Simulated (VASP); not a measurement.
Here is a VASP 6.6.1 calculation.

Contents of INCAR:

```
PREC = Accurate
ENCUT = 600
EDIFF = 1E-7
ISMEAR = -1
SIGMA = 0.15
LREAL = F
LASPH = T
NELM = 80
ALGO = Normal
ISIF = 3
LWAVE = F
LCHARG = F
GGA = PE
IBRION = 2
NSW = 80
EDIFFG = -0.001
```

File KPOINTS:

```
regular mesh
0
Gamma
  6 6 6
```

Contents of POSCAR:

```
Cs4Br
1.0
    7.5581467883      0.0000000000      0.0000000000
    0.0000000000      7.5581467883      0.0000000000
    0.0000000000      0.0000000000      7.5581467883
Cs Br
4 1
Direct
    0.5000000000      0.0000000000      0.0000000000
    0.0000000000      0.5000000000      0.0000000000
    0.0000000000      0.0000000000      0.5000000000
    0.5000000000      0.5000000000      0.5000000000
    0.0000000000      0.0000000000      0.0000000000
```

Potentials or basis: VASP PAW PBE potentials, release 64 (Cs_sv, Br).

Launch:

```bash
$ cat potpaw_PBE.64/Cs_sv/POTCAR potpaw_PBE.64/Br/POTCAR > POTCAR
$ mpirun -np 1 vasp_std > vasp.out
```

Task: Predict the band gap on the k mesh.

Result: Zero (an odd number of electrons rules out a gap without spin polarisation).

Final structure:
```yaml
crystal:
  lattice:
    - [7.55815, 0.00000, 0.00000]
    - [0.00000, 7.55815, 0.00000]
    - [0.00000, 0.00000, 7.55815]
  atoms:
    - { symbol: Cs, position: [0.50000, 0.00000, 0.00000] }
    - { symbol: Cs, position: [0.00000, 0.50000, 0.00000] }
    - { symbol: Cs, position: [0.00000, 0.00000, 0.50000] }
    - { symbol: Cs, position: [0.50000, 0.50000, 0.50000] }
    - { symbol: Br, position: [0.00000, 0.00000, 0.00000] }
```

Caveat: the relaxation stopped at its first step, so nothing moved; spin-orbit coupling is left out, which moves the levels of the heavy elements.

The PBE cell relaxation behind this (5 atoms in its input) needed 2.1 min (wall time) on one MPI rank of AMD EPYC 9R45 (Zen 5). The host was shared with other jobs.
